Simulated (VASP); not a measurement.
AlBP2:

```
B P Al
1.0
     3.49211    0.00000    0.00000
     0.00000    3.49211    0.00000
     0.00000    0.00000    5.21358
B P Al
1 2 1
Direct
  0.00000 0.00000 0.00000
  0.00000 0.50000 0.20914
  0.50000 0.00000 0.79086
  0.50000 0.50000 0.50000
```

Base run:

- Program: VASP 6.6.1
- Functional: PBEsol
- Potentials or basis: VASP PAW PBE potentials, release 64 (B, P, Al)
- Cutoff: 500 eV
- k mesh: 6 × 6 × 4
- Occupations: gaussian, width 0.01 eV
- Spin: no spin polarisation

Its results: band gap on the k mesh 0.66 eV; pressure -1.1 GPa.

**Question.** The run is repeated on the same cell with these changes: functional from PBEsol to r2SCAN; cutoff from 500 eV to 550 eV; k mesh from 6 × 6 × 4 to 4 × 4 × 4. What comes out?

**Answer.** Band gap on the k mesh 1.05 eV; pressure -0.1 GPa.

Several settings changed at once.

Caveats: some runs use coarse meshes; the PAW data sets were made with another functional, which shifts forces and pressure a little; semilocal functionals underestimate gaps, and a narrow one can read as zero (at least some runs).

A k mesh can miss the band edges.

Wall time of the runs with 4 atoms in the input: PBEsol single point, 22 s; r2SCAN single point, 1.8 min. They ran on one MPI rank of Intel Xeon 8481C. Launch command: `mpirun -np 1 vasp_std > vasp.out`. The times give a sense of scale, and aren't a controlled comparison. The hosts were shared with other jobs, which can slow a run.
